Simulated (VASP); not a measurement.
Set up this calculation in VASP 6.6.1, as the native input.

```
Task                   : relaxation of cell and atoms
Functional             : PBE
Potentials or basis    : VASP PAW PBE potentials, release 64 (Sb, Se)
Cutoff                 : 500 eV
k mesh                 : 6 × 6 × 6
Occupations            : gaussian, width 0.1 eV
Spin                   : no spin polarisation
Dipole correction      : no
Second try             : timeout
Further INCAR settings : ALGO = Normal; EDIFF = 1e-07; IBRION = 2; EDIFFG = -0.04; NSW = 90; ISIF = 3
```

The structure of SbSe2 lies in POSCAR:

```
SbSe2
1.0
   -2.2675494521      2.2675494521      7.8842133884
    2.2675494521     -2.2675494521      7.8842133884
    2.2675494521      2.2675494521     -7.8842133884
Sb Se
2 4
Direct
    0.0000000000      0.0000000000      0.0000000000
    0.7500000000      0.2500000000      0.5000000000
    0.4165000000      0.4165000000      0.0000000000
    0.1665000000      0.6665000000      0.5000000000
    0.3335000000      0.8335000000      0.5000000000
    0.5835000000      0.5835000000      0.0000000000
```

The input as run:

INCAR

```
SYSTEM = SbSe2
ALGO     = Normal         ! electronic algorithm
EDIFF    = 1E-7           ! SCF threshold, eV
EDIFFG   = -0.04          ! ionic threshold
ENCUT    = 500            ! plane-wave cutoff, eV
GGA      = PE             ! functional
GGA_COMPAT= .False.      
IBRION   = 2              ! ionic algorithm
ISIF     = 3              ! what is computed and relaxed
ISMEAR   = 0              ! smearing method
KPAR     = 8            
LASPH    = .True.         ! aspherical terms in the spheres
LCHARG   = .False.        ! write CHGCAR
LREAL    = .False.        ! projectors in reciprocal space
LWAVE    = .False.        ! write WAVECAR
NELM     = 120            ! most SCF steps
NELMIN   = 4            
NSW      = 90             ! ionic steps
PREC     = Accurate       ! precision mode
SIGMA    = 0.1            ! smearing width, eV
```

KPOINTS

```
k-points
0
Gamma
  6 6 6
  0 0 0
```

Potentials or basis: VASP PAW PBE potentials, release 64 (Sb, Se).

Run with:

```console
$ cat potpaw_PBE.64/Sb/POTCAR potpaw_PBE.64/Se/POTCAR > POTCAR
$ mpirun -np 8 vasp_std > vasp.out
```

It gave:

* Relaxed volume: 25.36 Å³/atom
* Relaxed cell: a = 11.105 Å, b = 11.105 Å, c = 11.105 Å, α = 160.52°, β = 160.52°, γ = 27.68°
* Space group after relaxing (to 0.1 Å): I4_1/amd (No. 141)
* Energy gained by relaxing: 480.6 meV/atom
* Ionic steps: 34
* Pressure after relaxing: 0.0 GPa
* Largest force after relaxing: 0.011 eV/Å
* Band gap on the k mesh: zero (bands 17 and 18 overlap by 1.23 eV)

Caveat: a cell axis changed by over 15 % at a fixed basis, so the end point is rough; spin-orbit coupling is left out, which moves the levels of the heavy elements.

Wall time 30 min on 8 MPI ranks on Intel(R) Xeon(R) Platinum 8375C CPU @ 2.90GHz (Ice Lake) (shared host), peak memory 0.71 GiB a rank.
